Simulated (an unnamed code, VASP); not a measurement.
## In3Sb in VASP and in the unnamed code

```
CELL_PARAMETERS angstrom
5.05690 0.00000 0.00000
0.00000 5.05690 0.00000
0.00000 0.00000 5.05690
ATOMIC_POSITIONS crystal
In 0.50000 0.50000 0.00000
In 0.50000 0.00000 0.50000
In 0.00000 0.50000 0.50000
Sb 0.00000 0.00000 0.00000
```

Alike in both runs: task single point; functional PBEsol; k mesh 10 × 10 × 10; occupations gaussian, width 0.1 eV; no spin polarisation.

```csv
,VASP,unnamed code
version,VASP 6.6.1,unnamed code
potentials or method,"VASP PAW PBE potentials, release 64 (In_d, Sb)","scalar-relativistic, plane waves, PAW"
plane-wave cutoff (eV),520,420
valence electrons in the cell,44,54
```

```tsv
	VASP	unnamed code	unnamed code less VASP
gap on the k mesh at the Fermi level (eV)	none	none	-
pressure (GPa)	-5.6	-5.6	+0.03
```

VASP's potentials were made for PBE, not for PBEsol. A gap of «none» marks a metal or a gap that the smearing closes. VASP's potentials hold 44 valence electrons a cell and the unnamed code's 54, so a difference there can come from the potentials and not from the codes.

Spin-orbit coupling is off throughout.

How long it took:

|  | VASP | unnamed code |
| --- | --- | --- |
| wall time | not given | 14 s |
| run on | 1 core | 1 thread |
| processor | Intel Xeon 8259CL | not recorded |
| launch command | `mpirun -np 1 vasp_std > vasp.out` | `dft run input.yaml --threads 1 --pin off --max-ram 1331MiB --backend cpu --events-out ev --progress --plain --runs-dir out` |

Each run was timed once on a shared host, so it is rough. A time includes anything else that the run computed. The unnamed code was a development build.
